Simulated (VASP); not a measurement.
Here is a VASP 6.6.1 calculation.

INCAR

```
PREC     = Accurate       # precision mode
ENCUT    = 600            # plane-wave cutoff, eV
EDIFF    = 1E-6           # SCF threshold, eV
ISMEAR   = 0              # smearing method
SIGMA    = 0.15           # smearing width, eV
LREAL    = F              # projectors in reciprocal space
LASPH    = T              # aspherical terms in the spheres
NELM     = 120            # most SCF steps
ALGO     = Normal         # electronic algorithm
ISIF     = 2              # what is computed and relaxed
LWAVE    = F              # write WAVECAR
LCHARG   = T              # write CHGCAR
GGA      = PS             # functional
IVDW     = 12             # dispersion correction
LELF     = T              # ELF
LVHAR    = T            
NBANDS   = 28             # bands
GGA_COMPAT= F
```

Contents of KPOINTS:

```
Automatic mesh
0
Gamma
  12 12 10
```

Contents of POSCAR:

```
SnO
1.0
    3.7703910616      0.0000000000      0.0000000000
    0.0000000000      3.7703910616      0.0471298883
    0.0000000000      0.0570421286      4.5633702865
Sn O
2 2
Direct
    0.0000000000      0.5000000000      0.2532585894
    0.5000000000      0.0000000000      0.7467414106
    0.0000000000      0.0000000000      0.0000000000
    0.5000000000      0.5000000000      0.0000000000
```

Potentials or basis: VASP PAW PBE potentials, release 64 (Sn_d, O).

Run with:

```console
$ cat potpaw_PBE.64/Sn_d/POTCAR potpaw_PBE.64/O/POTCAR > POTCAR
$ mpirun -np 1 vasp_std > vasp.out
```

Estimate the pressure.

0.3 GPa.

Predict the largest force.

0.179 eV/Å.

Estimate the dispersion energy per atom.

-0.233 eV.

Forces on the atoms (eV/Å):
```
Sn   0.000 -0.147  0.103
Sn   0.000  0.147 -0.103
O    0.000  0.104 -0.008
O    0.000 -0.104  0.008
```

Caveat: the cell differs from its parent crystal (strain +0.0250 x Voigt [0, 0, 0, 1, 0, 0]); the PAW data sets were made with another functional, which shifts forces and pressure a little.

A run of the PBEsol+D3(BJ) single point behind this (4 atoms in its input) needed 12 min on one MPI rank of Intel Xeon Platinum 8488C (Sapphire Rapids). The host was shared with other jobs.
